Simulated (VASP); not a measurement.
CaYTa3Si3O16, 24 atoms in the cell. The typed cell holds 24 atoms: a = 6.612 Å, b = 7.325 Å, c = 7.461 Å, α = 65.41°, β = 67.79°, γ = 60.14°. 

| Item | Value |
| --- | --- |
| Program | VASP 6.6.1 |
| Task | single point |
| Functional | PBE |
| Potentials or basis | VASP PAW PBE potentials, release 64 (O, Si, Ca_sv, Y_sv, Ta_pv) |
| Cutoff | 520 eV |
| k mesh | 3 × 3 × 3 |
| Occupations | gaussian, width 0.1 eV |
| Spin | no spin polarisation |
| Dipole correction | no |
| Further INCAR settings | LREAL = Auto; ALGO = Normal; EDIFF = 1e-06; NBANDS = 99; ISYM = 0 |

Potentials or basis: VASP PAW PBE potentials, release 64 (O, Si, Ca_sv, Y_sv, Ta_pv).

Command:

```console
$ cat potpaw_PBE.64/O/POTCAR potpaw_PBE.64/Si/POTCAR potpaw_PBE.64/Ca_sv/POTCAR potpaw_PBE.64/Y_sv/POTCAR potpaw_PBE.64/Ta_pv/POTCAR > POTCAR
$ mpirun -np 1 vasp_std > vasp.out
```

Hardware: 1 thread of Intel(R) Xeon(R) Platinum 8488C (Sapphire Rapids), with other jobs on the host.

**Question.** Estimate the wall time of this run.

**Answer.** Wall time 14 min on 1 thread of Intel(R) Xeon(R) Platinum 8488C (Sapphire Rapids), with other jobs on the host, peak memory 0.55 GiB. Counts: scf iterations 17, k points 14.
